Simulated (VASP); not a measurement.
**InP: single point with LDA**

The system is InP, a slab with vacuum.

```xyz
2
Lattice="4.2780 0.0000 0.0000 -2.1390 3.7049 0.0000 0.0000 0.0000 28.0000" Properties=species:S:1:pos:R:3 pbc="T T T"
In    0.0000    2.4699   14.0715
P     2.1390    1.2350   13.9285
```

```
Program             : VASP 6.6.1
Task                : single point
Functional          : LDA
Potentials or basis : VASP PAW LDA potentials, release 64 (In_d, P)
Cutoff              : 400 eV
k mesh              : 9 × 9 × 1
Occupations         : gaussian, width 0.02 eV
Spin                : no spin polarisation
```

The largest force is 0.054 eV/Å and the band gap on the k mesh is 0.12 eV (least direct gap 0.77 eV).

Forces in eV/Å, atoms in the order of the input:
```
In   0.000  0.000  0.054
P    0.000  0.000 -0.054
```

Levels at points of the mesh, in eV from the valence-band top:
| k point | band 7 | band 8 | band 9 | band 10 | band 11 | band 12 |
| --- | --- | --- | --- | --- | --- | --- |
| (0.00, 0.00, 0.00) | -1.75 | -0.65 | -0.65 | 0.12 | 4.18 | 4.44 |

Wall time 88 s on 1 thread of Intel Xeon 8481C (shared host), peak memory 0.32 GiB.

Caveat: semilocal functionals underestimate gaps, and a narrow one can read as zero; spin-orbit coupling is left out, which moves the levels of the heavy elements.
